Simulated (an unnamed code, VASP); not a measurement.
Given: the input of a run of the unnamed code on HfN.

The input input:

```
crystal:
  lattice:
    - [0.0, 2.454822, 2.454822]
    - [2.454822, 0.0, 2.454822]
    - [2.454822, 2.454822, 0.0]
  atoms:
    - { symbol: Hf, position: [0.0, 0.0, 0.0] }
    - { symbol: "N", position: [0.25, 0.25, 0.25] }
hamiltonian:
  xc: pbe0
  pseudopotentials: { kind: paw }
kpoints:
  mp_grid: { grid: [5, 5, 5] }
scf:
  occupations: { method: fermi_dirac, width: 0.05 }
output:
  forces: true
  stress: true
  eigenvalues: true
relax:
  f_tol: 0.01
  max_steps: 40
  cell: { stress_tol: 0.05 }
```

**Question.** Set up the same calculation for VASP 6.6.1. Potentials there: VASP PAW PBE potentials, release 64 (Hf_pv, N).

**Answer.** As run (the cutoff follows the program's own potentials):

The input POSCAR:

```
HfN
1.0
    0.0000000000      2.4548220000      2.4548220000
    2.4548220000      0.0000000000      2.4548220000
    2.4548220000      2.4548220000      0.0000000000
Hf N
1 1
Direct
    0.0000000000      0.0000000000      0.0000000000
    0.2500000000      0.2500000000      0.2500000000
```

Contents of INCAR.step1:

```
SYSTEM = HfN
ALGO = Normal
EDIFF = 1E-5
ENCUT = 600
GGA = PE
ISMEAR = -1
LASPH = .True.
LCHARG = .False.
LREAL = .False.
LWAVE = .True.
NBANDS = 14
NELM = 60
PREC = Accurate
SIGMA = 0.05
```

Contents of INCAR.step2:

```
SYSTEM = HfN
AEXX = 0.25
ALGO = Normal
EDIFF = 1E-6
EDIFFG = -0.01
ENCUT = 600
GGA = PE
IBRION = 2
ISIF = 3
ISMEAR = -1
ISTART = 1
LASPH = .True.
LCHARG = .False.
LHFCALC = .True.
LREAL = .False.
LWAVE = .False.
NELM = 60
NSW = 60
PREC = Accurate
PRECFOCK = Normal
SIGMA = 0.05
```

Contents of KPOINTS:

```
k-points
0
Gamma
  5 5 5
  0 0 0
```

Potentials or basis: VASP PAW PBE potentials, release 64 (Hf_pv, N).

Launch:

```sh
$ cat potpaw_PBE.64/Hf_pv/POTCAR potpaw_PBE.64/N/POTCAR > POTCAR
$ cp INCAR.step1 INCAR
$ mpirun -np 1 vasp_std > vasp.out
$ cp INCAR.step2 INCAR
$ mpirun -np 1 vasp_std > vasp.out
```

Both were run:

|  | VASP | unnamed code | unnamed code less VASP |
| --- | --- | --- | --- |
| gap on the k mesh at the Fermi level, each at its own relaxed structure (eV) | none | none | - |
| relaxed volume (Å³/atom) | 14.48 | 14.68 | +0.198 |
| relaxed length of the cell vector where the two differ most in proportion (Å) | 3.447 | 3.462 | +0.0156 |

A gap of «none» marks a metal or a gap that the smearing closes. VASP's potentials hold 15 valence electrons a cell and the unnamed code's 31, so a difference there can come from the potentials and not from the codes.

The k mesh is coarse, so the values compare programs but aren't converged. Spin-orbit coupling is off throughout. Noted on the unnamed code's run: the plane-wave basis is chosen anew once the cell has moved, so the energies of steps on either side of that aren't comparable.

How long it took:

- unnamed code: 54 s of wall time on 1 NVIDIA H100 GPU, with 2 threads of an AMD EPYC 7R13 (Zen 3).

Each run was timed once on a host shared with other jobs, which can slow it. The unnamed code's time covers its whole relaxation, of 4 steps. The unnamed code was a development build. These times show the scale of the cost.
